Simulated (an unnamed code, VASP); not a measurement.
# Zr2N in VASP and in the unnamed code

File INCAR:

```
SYSTEM = Zr2N
PREC     = Accurate       ! precision mode
ENCUT    = 520            ! plane-wave cutoff, eV
EDIFF    = 1E-6           ! SCF threshold, eV
ISMEAR   = 0              ! smearing method
SIGMA    = 0.15           ! smearing width, eV
LREAL    = .FALSE.        ! projectors in reciprocal space
LASPH    = .TRUE.         ! aspherical terms in the spheres
NELM     = 100            ! most SCF steps
ALGO     = Normal         ! electronic algorithm
ISIF     = 2              ! what is computed and relaxed
LWAVE    = .FALSE.        ! write WAVECAR
LCHARG   = .FALSE.        ! write CHGCAR
GGA      = PS             ! functional
NBANDS   = 38             ! bands
```

KPOINTS

```
Automatic mesh
0
G
  10 10 14
  0 0 0
```

File POSCAR:

```
Zr2N
1.0
    5.4505995006      0.0000000000      0.0000000000
    0.0000000000      5.2894980376      0.0000000000
    0.0000000000      0.0000000000      3.2726229568
Zr N
4 2
Direct
    0.2962523428      0.2962523428      0.0000000000
    0.7037476572      0.7037476572      0.0000000000
    0.7962523428      0.2037476572      0.5000000000
    0.2037476572      0.7962523428      0.5000000000
    0.0000000000      0.0000000000      0.0000000000
    0.5000000000      0.5000000000      0.5000000000
```

Input for the unnamed code:

```yaml
crystal:
  lattice:
    - [5.4505995006, 0.0, 0.0]
    - [0.0, 5.2894980376, 0.0]
    - [0.0, 0.0, 3.2726229568]
  atoms:
    - { symbol: Zr, position: [0.2962523428, 0.2962523428, 0.0] }
    - { symbol: Zr, position: [0.7037476572, 0.7037476572, 0.0] }
    - { symbol: Zr, position: [0.7962523428, 0.2037476572, 0.5] }
    - { symbol: Zr, position: [0.2037476572, 0.7962523428, 0.5] }
    - { symbol: "N", position: [0.0, 0.0, 0.0] }
    - { symbol: "N", position: [0.5, 0.5, 0.5] }
basis:
  ecutwfc: 420
kpoints:
  mp_grid: { grid: [10, 10, 14] }
hamiltonian:
  xc: pbesol
scf:
  occupations: { method: gaussian, width: 0.15 }
output:
  forces: true
  stress: true
  eigenvalues: true
  write_density: true
  write_potential: true
  elf: true
  volumetric_format: npy
```

Change from the starting cell: strain +0.0150 x Voigt [1, -1, 0, 0, 0, 0], atoms carried along.

Alike in both runs: task single point; functional PBEsol; k mesh 10 × 10 × 14; occupations gaussian, width 0.15 eV; no spin polarisation.

|  | VASP | unnamed code |
| --- | --- | --- |
| version | VASP 6.6.1 | unnamed code |
| potentials or method | VASP PAW PBE potentials, release 64 (Zr_sv, N) | scalar-relativistic, plane waves, PAW |
| plane-wave cutoff (eV) | 520 | 420 |
| valence electrons in the cell | 58 | 58 |

```csv
,VASP,unnamed code,unnamed code less VASP
gap on the k mesh at the Fermi level (eV),none,none,-
pressure (GPa),0.3,0.0,-0.26
"traceless stress, the component that is largest in VASP (GPa)",-2.65,-2.64,+0.007
rms of the force components (eV/Å),0.043,0.043,-0.0005
```

VASP's potentials were made for PBE, not for PBEsol. Atom by atom the forces differ by 0.003 eV/Å (rms over components). A gap of «none» marks a metal or a gap that the smearing closes.

How long it took:

|  | VASP | unnamed code |
| --- | --- | --- |
| wall time | not given | 71 s |
| run on | 1 core | 1 thread |
| processor | AMD EPYC 7R43 (Zen 3) | Arm Neoverse V1 |
| launch command | `mpirun -np 1 vasp_std > vasp.out` | `dft run input.yaml --threads 1 --pin off --max-ram 2560MiB --backend cpu --events-out ev --progress --plain --runs-dir out` |

Each time is that of a single run on a shared host, so it is rough. A time includes anything else that the run computed. The unnamed code was a development build. These times show the scale of the cost.
